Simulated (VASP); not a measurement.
# Al3InAs4 (P-4m2) in VASP: relaxation of shape and atoms at fixed volume with PBE

Aim: the relaxation of shape and atoms at fixed volume of Al3InAs4 with PBE.

Program: VASP 6.6.1. These are calculated values, not measurements. Logs are shortened: lines on timing, memory, paths and dates and some standing lists are left out, and cuts for length are marked.

## Step 1: The cell of the first run

The structure is tetragonal, space group P-4m2 (No. 115). The conventional cell has a = 4.041 Å, b = 4.041 Å, c = 11.453 Å, α = 90.00°, β = 90.00°, γ = 90.00°. Within 3.2 Å of Al (site symmetry 2mm) lie 4 As at 2.43 to 2.45 Å. Within 3.2 Å of Al (site symmetry -4m2) lie 4 As at 2.45 Å. Within 3.4 Å of In (site symmetry -4m2) lie 4 As at 2.59 Å. Within 3.2 Å of As (site symmetry 2mm) lie 4 Al at 2.45 Å. Within 3.2 Å of As (site symmetry 2mm) lie 2 Al at 2.43 Å and 2 In at 2.59 Å.

## Step 2: Relaxation of shape and atoms at fixed volume, PBE (23.38 Å³/atom)

INCAR reads:

```
PREC = Accurate
ENCUT = 600
EDIFF = 1E-7
ISMEAR = 0
SIGMA = 0.02
LREAL = F
LASPH = T
NELM = 60
ALGO = Normal
ISIF = 4
LWAVE = F
LCHARG = F
GGA = PE
IBRION = 2
NSW = 50
EDIFFG = -0.01
```

KPOINTS reads:

```
regular mesh
0
Gamma
  8 8 4
```

POSCAR reads:

```
Al3InAs4
1.0
    4.0412870382      0.0000000000      0.0000000000
    0.0000000000      4.0412870382      0.0000000000
    0.0000000000      0.0000000000     11.4528134325
Al In As
3 1 4
Direct
    0.0000000000      0.0000000000      0.7407558072
    0.5000000000      0.5000000000      0.5000000000
    0.0000000000      0.0000000000      0.2592441928
    0.5000000000      0.5000000000      0.0000000000
    0.5000000000      0.0000000000      0.6203568280
    0.0000000000      0.5000000000      0.3796431720
    0.5000000000      0.0000000000      0.1408975354
    0.0000000000      0.5000000000      0.8591024646
```

Potentials or basis: VASP PAW PBE potentials, release 64 (Al, In_d, As).

Command:

```bash
> cat potpaw_PBE.64/Al/POTCAR potpaw_PBE.64/In_d/POTCAR potpaw_PBE.64/As/POTCAR > POTCAR
> mpirun -np 1 vasp_std > vasp.out
```

OUTCAR:

```text
PREC = Accurate
   ENCUT = 600
   EDIFF = 1E-7
   ISMEAR = 0
   LREAL = F
   LASPH = T
   NELM = 60
   ISIF = 4
   GGA = PE
   IBRION = 2
   NSW = 50
   EDIFFG = -0.01

 ion  position               nearest neighbor table
   1  0.000  0.000  0.741-   8 2.43   8 2.43   5 2.45   5 2.45
   2  0.500  0.500  0.500-   5 2.45   6 2.45   5 2.45   6 2.45
   3  0.000  0.000  0.259-   7 2.43   7 2.43   6 2.45   6 2.45
   4  0.500  0.500  0.000-   7 2.59   8 2.59   7 2.59   8 2.59
   5  0.500  0.000  0.620-   2 2.45   2 2.45   1 2.45   1 2.45
   6  0.000  0.500  0.380-   2 2.45   2 2.45   3 2.45   3 2.45
   7  0.500  0.000  0.141-   3 2.43   3 2.43   4 2.59   4 2.59
   8  0.000  0.500  0.859-   1 2.43   1 2.43   4 2.59   4 2.59

  LATTYP: Found a simple tetragonal cell.
 ALAT       =     4.0412870382
 C/A-ratio  =     2.8339519871

  Lattice vectors:

 A1 = (   4.0412870382,   0.0000000000,   0.0000000000)
 A2 = (   0.0000000000,   4.0412870382,   0.0000000000)
 A3 = (   0.0000000000,   0.0000000000,  11.4528134325)

Analysis of symmetry for initial positions (statically):
=====================================================================
 Subroutine PRICEL returns:
 Original cell was already a primitive cell.

 Routine SETGRP: Setting up the symmetry group for a
 simple tetragonal supercell.

 Subroutine GETGRP returns: Found  8 space group operations
 (whereof  8 operations were pure point group operations)
 out of a pool of 16 trial point group operations.

The static configuration has the point symmetry D_2d.

Analysis of symmetry for dynamics (positions and initial velocities):
=====================================================================
 Subroutine PRICEL returns:
 Original cell was already a primitive cell.

 Routine SETGRP: Setting up the symmetry group for a
 simple tetragonal supercell.

 Subroutine GETGRP returns: Found  8 space group operations
 (whereof  8 operations were pure point group operations)
 out of a pool of 16 trial point group operations.

[... 175 lines left out ...]
  energy-cutoff  :      600.00
  volume of cell :      187.05
      direct lattice vectors                 reciprocal lattice vectors
     4.041287038  0.000000000  0.000000000     0.247445923  0.000000000  0.000000000
     0.000000000  4.041287038  0.000000000     0.000000000  0.247445923  0.000000000
     0.000000000  0.000000000 11.452813432     0.000000000  0.000000000  0.087314790

 POSITION                                       TOTAL-FORCE (eV/Angst)
 -----------------------------------------------------------------------------------
      0.00000      0.00000      8.48374         0.000000     -0.000000      0.002227
      2.02064      2.02064      5.72641         0.000000     -0.000000      0.000000
      0.00000      0.00000      2.96908         0.000000     -0.000000     -0.002227
      2.02064      2.02064      0.00000         0.000000      0.000000      0.000000
      2.02064      0.00000      7.10483         0.000000     -0.000000      0.001443
      0.00000      2.02064      4.34798         0.000000     -0.000000     -0.001443
      2.02064      0.00000      1.61367         0.000000     -0.000000      0.015598
      0.00000      2.02064      9.83914        -0.000000     -0.000000     -0.015598
 -----------------------------------------------------------------------------------
    total drift:                                0.000000     -0.000000     -0.000000

  FREE ENERGIE OF THE ION-ELECTRON SYSTEM (eV)
  ---------------------------------------------------
  free  energy   TOTEN  =       -35.6150164930 eV

  energy  without entropy=      -35.6150164930  energy(sigma->0) =      -35.61501649

--------------------------------------- Ionic step        2  -------------------------------------------

 number of electron      42.0000010 magnetization

 Free energy of the ion-electron system (eV)
  ---------------------------------------------------
  ext. energy  EPLUGINS =         0.00000000
  ---------------------------------------------------
  free energy    TOTEN  =       -35.61503340 eV

  energy without entropy =      -35.61503340  energy(sigma->0) =      -35.61503340

 E-fermi :   4.4458     XC(G=0):  -9.1573

 val. band max:        4.3410621257   @ k =   0.0000   0.0000   0.0000
 cond. band min:       5.7007309420   @ k =   0.5000   0.5000   0.0000
 fundamental gap:      1.3596688163
 Fermi energy:         4.4457503128

 k-point     1 :       0.0000    0.0000    0.0000
  band No.  band energies     occupation
      1      -9.9881      2.00000
      2      -9.8144      2.00000
      3      -9.8144      2.00000
      4      -9.7426      2.00000
      5      -9.7235      2.00000
      6      -7.7217      2.00000
[... 685 lines left out ...]
     25       7.8429      0.00000
     26       8.4085      0.00000

 [... further k-points ...]

------------------------ aborting loop because EDIFF is reached ----------------------------------------

  FORCE on cell =-STRESS in cart. coord.  units (eV):
  Direction    XX          YY          ZZ          XY          YZ          ZX
  --------------------------------------------------------------------------------------
  -------------------------------------------------------------------------------------
  Total        5.3549498      5.3549498      5.3398002      0.0000000      0.0000000      0.0000000
  in kB       45.8684859     45.8684859     45.7387200      0.0000000      0.0000000      0.0000000
  external PRESSURE =      45.8252306 kB  Pullay stress =       0.0000000 kB

 VOLUME and BASIS-vectors are now :
 -----------------------------------------------------------------------------
  energy-cutoff  :      600.00
  volume of cell :      187.05
      direct lattice vectors                 reciprocal lattice vectors
     4.041426100  0.000000000  0.000000000     0.247437408  0.000000000  0.000000000
     0.000000000  4.041426100  0.000000000     0.000000000  0.247437408  0.000000000
     0.000000000  0.000000000 11.452025286     0.000000000  0.000000000  0.087320799

 POSITION                                       TOTAL-FORCE (eV/Angst)
 -----------------------------------------------------------------------------------
      0.00000      4.04143      8.48326         0.000000     -0.000000     -0.002951
      2.02071      2.02071      5.72601         0.000000     -0.000000      0.000000
      0.00000      4.04143      2.96876        -0.000000     -0.000000      0.002951
      2.02071      2.02071      0.00000         0.000000      0.000000      0.000000
      2.02071      4.04143      7.10441         0.000000     -0.000000      0.000916
      0.00000      2.02071      4.34761         0.000000     -0.000000     -0.000916
      2.02071      4.04143      1.61431         0.000000      0.000000      0.005637
      4.04143      2.02071      9.83771         0.000000     -0.000000     -0.005637
 -----------------------------------------------------------------------------------
    total drift:                                0.000000     -0.000000     -0.000000

  FREE ENERGIE OF THE ION-ELECTRON SYSTEM (eV)
  ---------------------------------------------------
  free  energy   TOTEN  =       -35.6150333968 eV

  energy  without entropy=      -35.6150333968  energy(sigma->0) =      -35.61503340

 reached required accuracy - stopping structural energy minimisation
```

Wall time 6.2 min (1 thread of Intel Xeon 6975P-C, shared host); peak memory 0.5 GiB.

Results:

* Free energy: -35.6150 eV
* Energy gained by relaxing: 0.0 meV/atom
* Ionic steps: 2
* Pressure after relaxing: 4.6 GPa
* Largest force after relaxing: 0.006 eV/Å
* Band gap on the k mesh: 1.36 eV (least direct gap 1.38 eV)

Forces on the atoms (eV/Å):
```
Al   0.000  0.000 -0.003
Al   0.000  0.000  0.000
Al   0.000  0.000  0.003
In   0.000  0.000  0.000
As   0.000  0.000  0.001
As   0.000  0.000 -0.001
As   0.000  0.000  0.006
As   0.000  0.000 -0.006
```

Final structure:
```xyz
8
Lattice="4.0414 0.0000 0.0000 0.0000 4.0414 0.0000 0.0000 0.0000 11.4520" Properties=species:S:1:pos:R:3 pbc="T T T"
Al    0.0000    4.0414    8.4833
Al    2.0207    2.0207    5.7260
Al    0.0000    4.0414    2.9688
In    2.0207    2.0207    0.0000
As    2.0207    4.0414    7.1044
As    0.0000    2.0207    4.3476
As    2.0207    4.0414    1.6143
As    4.0414    2.0207    9.8377
```

Caveat: spin-orbit coupling is left out, which moves the levels of the heavy elements. A k mesh can miss the band edges.
